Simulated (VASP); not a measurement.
Runs of VASP 6.6.1 on Pd. The structure is that of space group Fd-3m (No. 227), or close to it. The cells are those of the table. This isn't the form of Pd at room conditions, which is fcc.

```tsv
level	U	cell	gap on the mesh (eV)	pressure (GPa)
LDA	-	a = 3.972 Å, angles 60.0°, 2 atoms	none	-0.2
LDA+U	Pd d U = 3.0 eV	a = 3.194 Å, angles 60.0°, 2 atoms	none	234.3
LDA	-	a = 3.864 Å, angles 60.0°, 2 atoms	none	(a)
LDA	-	a = 3.493 Å, angles 60.0°, 2 atoms	none	94.5
```

Alike in all rows: task single point; potentials or basis VASP PAW LDA potentials, release 64 (Pd); no spin polarisation; k mesh 13 × 13 × 13; cutoff (eV) 500; smearing fermi-dirac 0.1 eV.

Problem. Estimate the missing entries.

Solution. (a) 9.5.

Caveats: the cell stands under pressure (at least some runs); U without spin polarisation on a metal has little footing (at least some runs); the U is typed as a test and isn't derived for this compound (at least some runs).

A k mesh can miss the band edges, and the runs leave out spin-orbit coupling on Pd.

A gap of «none» marks levels without a gap at the run's occupations.

Wall times with 2 atoms in the input: LDA+U single point, 18 s; LDA single point (3 runs), 41 to 44 s each. They ran on one MPI rank of Intel Xeon 8481C. Launch command: `mpirun -np 1 vasp_std > vasp.out`. The times give a sense of scale, and aren't a controlled comparison. The hosts were shared with other jobs.
